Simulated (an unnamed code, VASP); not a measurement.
# One calculation of BP, two programs

```xyz
2
Lattice="-0.0182 2.2645 2.2645 2.2645 -0.0182 2.2645 2.2645 2.2645 -0.0182" Properties=species:S:1:pos:R:3 pbc="T T T"
B    -0.0016   -0.0016   -0.0016
P     1.1293    1.1293    1.1293
```

Change from the starting cell: strained cell.

Alike in both runs: functional PBEsol; k mesh 9 × 9 × 9; occupations gaussian, width 0.02 eV; no spin polarisation.

The unnamed code relaxed the structure, and its values are those at the end. VASP's run is a single point on that final structure, the one shown.

```csv
,VASP,unnamed code
version,VASP 6.6.1,unnamed code
potentials or method,"VASP PAW PBE potentials, release 64 (B, P), cutoff 500 eV","scalar-relativistic, plane waves, PAW"
valence electrons in the cell,8,8
```

|  | VASP | unnamed code | unnamed code less VASP |
| --- | --- | --- | --- |
| gap on the k mesh at the Fermi level (eV) | 1.08 | 1.08 | +0.004 |
| least direct gap on the mesh (eV) | 3.22 | 3.22 | +0.006 |
| pressure (GPa) | -2.8 | -2.9 | -0.11 |

VASP's potentials were made for PBE, not for PBEsol, and the unnamed code warns of the same on its side. The functional is the same, so the differences come from potentials, cutoffs and numerics. The unnamed code's warnings: stress scf threshold loose.

Cost of the runs:

- unnamed code: 1.7 s of wall time on 3 threads of an Intel Xeon at 2.3 GHz, started by `dft run input.yaml --threads 3 --pin off --max-ram 6144MiB --backend cpu --events-out ev --progress --plain --runs-dir out`.

Each time is that of a single run on a host shared with other jobs, which can slow it. The unnamed code's time covers its whole relaxation, of 2 steps. The unnamed code was a development build.
